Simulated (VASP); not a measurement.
# TaN (P-62m) in VASP: single point with PBEsol+U

Aim: the single point of TaN with PBEsol+U.

All numbers are computed with VASP 6.6.1; they aren't measurements. Logs are shortened: lines on timing, memory, paths and dates and some standing lists are left out, and cuts for length are marked.

## (1) The cell of the first run

Symmetry: P-62m, No. 189, hexagonal system. Conventional cell: a = 5.196 Å, b = 5.196 Å, c = 2.911 Å, α = 90.00°, β = 90.00°, γ = 120.00°. Ta (site symmetry -6) has 6 N at 2.16 Å and 5 Ta at 2.91 to 3.00 Å within 3.0 Å. Ta (site symmetry -62m) has 3 N at 2.04 Å within 2.7 Å. N (site symmetry m2m) has 5 Ta at 2.04 to 2.16 Å and 6 N at 2.77 to 2.91 Å within 3.0 Å.

## (2) Single point, PBEsol+U, collinear spin

File INCAR:

```
SYSTEM = TaN
PREC = Accurate ; ENCUT = 700
EDIFF = 1E-6 ; ISMEAR = 0
SIGMA = 0.05 ; LREAL = .FALSE.
LASPH = .TRUE. ; NELM = 200
ALGO = Normal ; ISIF = 2
LWAVE = .FALSE. ; LCHARG = .TRUE.
ISPIN = 2 ; MAGMOM = 2 2 2 0 0 0
LORBIT = 11 ; LMAXMIX = 4
LDAU = .TRUE. ; LDAUTYPE = 2
LDAUL = 2 -1 ; LDAUU = 5 0
LDAUJ = 0 0 ; LDAUPRINT = 1
GGA = PS ; LELF = .TRUE.
LVHAR = .TRUE. ; NBANDS = 40
GGA_COMPAT = .FALSE.
```

File KPOINTS:

```
regular mesh
0
G
  4 4 6
  0 0 0
```

File POSCAR:

```
TaN
1.0
    5.1960001500      0.0000000000      0.0000000000
   -2.5980000800      4.4998681300      0.0000000000
    0.0000000000      0.0000000000      2.9109996000
Ta N
3 3
Direct
    0.3333333333      0.6666666667      0.5000000000
    0.6666666667      0.3333333333      0.5000000000
    0.0000000000      0.0000000000      0.0000000000
    0.3928500000      0.0000000000      0.0000000000
    0.6071500000      0.6071500000      0.0000000000
    0.0000000000      0.3928500000      0.0000000000
```

Potentials or basis: VASP PAW PBE potentials, release 64 (Ta_sv_GW, N).

Launch:

```console
$ cat potpaw_PBE.64/Ta_sv_GW/POTCAR potpaw_PBE.64/N/POTCAR > POTCAR
$ mpirun -np 1 vasp_std > vasp.out
```

OUTCAR:

```text
SYSTEM = TaN
   PREC = Accurate
   ENCUT = 700
   EDIFF = 1E-6
   ISMEAR = 0
   LREAL = .FALSE.
   LASPH = .TRUE.
   NELM = 200
   ISIF = 2
   ISPIN = 2
   LORBIT = 11
   GGA = PS

 ion  position               nearest neighbor table
   1  0.333  0.667  0.500-   6 2.16   6 2.16   5 2.16   5 2.16   4 2.16   4 2.16   2 3.00   2 3.00
                             2 3.00
   2  0.667  0.333  0.500-   6 2.16   6 2.16   4 2.16   4 2.16   5 2.16   5 2.16   1 3.00   1 3.00
                             1 3.00
   3  0.000  0.000  0.000-   5 2.04   4 2.04   6 2.04
   4  0.393  0.000  0.000-   3 2.04   2 2.16   2 2.16   1 2.16   1 2.16
   5  0.607  0.607  0.000-   3 2.04   1 2.16   1 2.16   2 2.16   2 2.16
   6  0.000  0.393  0.000-   3 2.04   2 2.16   2 2.16   1 2.16   1 2.16

  LATTYP: Found a hexagonal cell.
 ALAT       =     5.1960001500
 C/A-ratio  =     0.5602385520

  Lattice vectors:

 A1 = (   5.1960001500,   0.0000000000,   0.0000000000)
 A2 = (  -2.5980000800,   4.4998681300,   0.0000000000)
 A3 = (   0.0000000000,   0.0000000000,   2.9109996000)

Analysis of symmetry for initial positions (statically):
=====================================================================
 Subroutine PRICEL returns:
 Original cell was already a primitive cell.

 Routine SETGRP: Setting up the symmetry group for a
 hexagonal supercell.

 Subroutine GETGRP returns: Found 12 space group operations
 (whereof 12 operations were pure point group operations)
 out of a pool of 24 trial point group operations.

The static configuration has the point symmetry D_3h.

Analysis of symmetry for dynamics (positions and initial velocities):
=====================================================================
 Subroutine PRICEL returns:
 Original cell was already a primitive cell.

 Routine SETGRP: Setting up the symmetry group for a
 hexagonal supercell.

 Subroutine GETGRP returns: Found 12 space group operations
 (whereof 12 operations were pure point group operations)
 out of a pool of 24 trial point group operations.

The dynamic configuration has the point symmetry D_3h.

Analysis of structural, dynamic, and magnetic symmetry:
=====================================================================
 Subroutine PRICEL returns:
 Original cell was already a primitive cell.

 Routine SETGRP: Setting up the symmetry group for a
 hexagonal supercell.
[... 247 lines left out ...]

 number of electron      54.0000000 magnetization       0.0000675

 Free energy of the ion-electron system (eV)
  ---------------------------------------------------
  ext. energy  EPLUGINS =         0.00000000
  ---------------------------------------------------
  free energy    TOTEN  =       -65.86660541 eV

  energy without entropy =      -65.86338818  energy(sigma->0) =      -65.86499679

 E-fermi :  12.9028     XC(G=0): -13.5219

 val. band max:       12.7249082360   @ k =   0.0000   0.0000   0.3333
 cond. band min:      12.9180191670   @ k =   0.2500  -0.0000   0.1667
 fundamental gap:      0.1931109311
 Fermi energy:        12.9028145714

 spin component 1

 k-point     1 :       0.0000    0.0000    0.0000
  band No.  band energies     occupation
      1     -57.6897      1.00000
      2     -57.6457      1.00000
      3     -57.0745      1.00000
      4     -24.4014      1.00000
      5     -24.4014      1.00000
      6     -24.0590      1.00000
[... 661 lines left out ...]
     38      18.9380      0.00000
     39      19.2484      0.00000
 Fermi energy:        12.9028145714

 spin component 2

 k-point     1 :       0.0000    0.0000    0.0000
  band No.  band energies     occupation
      1     -57.6897      1.00000
      2     -57.6458      1.00000
      3     -57.0746      1.00000
      4     -24.4015      1.00000
      5     -24.4015      1.00000
      6     -24.0591      1.00000
[... 661 lines left out ...]
     38      18.9380      0.00000
     39      19.2483      0.00000
 [bands above 39 left out]

------------------------ aborting loop because EDIFF is reached ----------------------------------------

  FORCE on cell =-STRESS in cart. coord.  units (eV):
  Direction    XX          YY          ZZ          XY          YZ          ZX
  --------------------------------------------------------------------------------------
  -------------------------------------------------------------------------------------
  Total        4.8773916      4.8773916      5.9485693     -0.0000000     -0.0000000      0.0000000
  in kB      114.8119573    114.8119575    140.0270761     -0.0000001     -0.0000000      0.0000000
  external PRESSURE =     123.2169970 kB  Pullay stress =       0.0000000 kB

 VOLUME and BASIS-vectors are now :
 -----------------------------------------------------------------------------
  energy-cutoff  :      700.00
  volume of cell :       68.06
      direct lattice vectors                 reciprocal lattice vectors
     5.196000150  0.000000000  0.000000000     0.192455730  0.111114367  0.000000000
    -2.598000080  4.499868130  0.000000000     0.000000000  0.222228735  0.000000000
     0.000000000  0.000000000  2.910999600     0.000000000  0.000000000  0.343524609

 POSITION                                       TOTAL-FORCE (eV/Angst)
 -----------------------------------------------------------------------------------
     -0.00000      2.99991      1.45550        -0.000000      0.000000      0.000000
      2.59800      1.49996      1.45550        -0.000000     -0.000000      0.000000
      0.00000      0.00000      0.00000        -0.000000     -0.000000      0.000000
      2.04125      0.00000      0.00000         0.364446      0.000000     -0.000000
      1.57738      2.73209      0.00000        -0.182223     -0.315620     -0.000000
     -1.02062      1.76777      0.00000        -0.182223      0.315620      0.000000
 -----------------------------------------------------------------------------------
    total drift:                               -0.000000     -0.000001      0.000000

  FREE ENERGIE OF THE ION-ELECTRON SYSTEM (eV)
  ---------------------------------------------------
  free  energy   TOTEN  =       -65.8666054085 eV

  energy  without entropy=      -65.8633881767  energy(sigma->0) =      -65.86499679

 total charge

# of ion       s       p       d       f       tot
--------------------------------------------------
    1        3.220   6.078   2.133   0.136  11.568
    2        3.220   6.078   2.133   0.136  11.568
    3        3.458   6.061   2.163   0.097  11.779
    4        1.230   2.566   0.000   0.000   3.796
    5        1.230   2.566   0.000   0.000   3.796
    6        1.230   2.566   0.000   0.000   3.796
--------------------------------------------------
tot         13.588  25.915   6.429   0.369  46.301

 magnetization (x)

# of ion       s       p       d       f       tot
--------------------------------------------------
    1       -0.000  -0.000  -0.000   0.000  -0.000
    2       -0.000  -0.000  -0.000   0.000  -0.000
    3        0.000  -0.000   0.000   0.000   0.000
    4        0.000  -0.000   0.000   0.000  -0.000
    5        0.000  -0.000   0.000   0.000  -0.000
    6        0.000  -0.000   0.000   0.000  -0.000
--------------------------------------------------
tot         -0.000  -0.000   0.000   0.000  -0.000
```

OSZICAR:

```text
N       E                     dE             d eps       ncg     rms          rms(c)
DAV:   1     0.526178692927E+03    0.52618E+03   -0.37951E+04  2560   0.173E+03
DAV:   2    -0.420123658692E+02   -0.56819E+03   -0.54970E+03  3216   0.445E+02
DAV:   3    -0.776307475217E+02   -0.35618E+02   -0.35292E+02  3384   0.122E+02
DAV:   4    -0.785201107946E+02   -0.88936E+00   -0.88804E+00  3416   0.165E+01
[... 12 lines left out ...]
DAV:  17    -0.658664819876E+02   -0.25293E-03   -0.48328E-03  3192   0.459E-01    0.723E+00
DAV:  18    -0.658670439748E+02   -0.56199E-03   -0.89669E-04  3160   0.162E-01    0.587E+00
DAV:  19    -0.658665806536E+02    0.46332E-03   -0.14650E-03  3248   0.211E-01    0.106E+00
DAV:  20    -0.658666061984E+02   -0.25545E-04   -0.20858E-04  3552   0.763E-02    0.244E-01
DAV:  21    -0.658666054085E+02    0.78986E-06   -0.40116E-06  2688   0.119E-02
   1 F= -.65866605E+02 E0= -.65864997E+02  d E =-.321723E-02  mag=    -0.0000
```

stdout:

```text
POSCAR found type information on POSCAR TaN
 POSCAR found :  2 types and       6 ions
 scaLAPACK will be used
 -----------------------------------------------------------------------------
|                                                                             |
|                                                                             |
|     You enforced a specific xc type in the INCAR file but a different       |
|     I HOPE YOU KNOW WHAT YOU ARE DOING!                                     |
|                                                                             |
 -----------------------------------------------------------------------------

 LDA part: xc-table for (Slater+PW92), standard interpolation
 POSCAR, INCAR and KPOINTS ok, starting setup
 FFT: planning ... GRIDC
 FFT: planning ... GRID_SOFT
 FFT: planning ... GRID
 WAVECAR not read
 entering main loop
```

Wall time 4.9 min (1 thread of AMD EPYC 7R43 (Zen 3), shared host); peak memory 0.32 GiB.

Results:

```
Free energy                                           : -65.8666 eV
Pressure                                              : 12.3 GPa
Largest force                                         : 0.364 eV/Å
Band gap on the k mesh                                : zero (filled and empty bands overlap)
Net moment                                            : 0.00 μB per cell
Valence electrons inside the program's atomic spheres : Ta 11.57, 11.78 (each value once); N 3.80
```

Forces on the atoms (eV/Å):
```
Ta   0.000  0.000  0.000
Ta   0.000  0.000  0.000
Ta   0.000  0.000  0.000
N    0.364  0.000  0.000
N   -0.182 -0.316  0.000
N   -0.182  0.316  0.000
```

Eigenvalues of the final occupation matrices:
```tsv
site	spin	trace	eigenvalues
site 1 d	1	1.09	0.20 0.20 0.21 0.21 0.27
site 1 d	2	1.09	0.20 0.20 0.21 0.21 0.27
site 2 d	1	1.09	0.20 0.20 0.21 0.21 0.27
site 2 d	2	1.09	0.20 0.20 0.21 0.21 0.27
site 3 d	1	1.10	0.17 0.17 0.22 0.22 0.32
site 3 d	2	1.10	0.17 0.17 0.22 0.22 0.32
```

Caveat: the cell stands under pressure; the PAW data sets were made with another functional, which shifts forces and pressure a little; spin-orbit coupling is left out, which moves the levels of the heavy elements.

The gap in the log of VASP goes by the Fermi energy; the results here count the filled bands.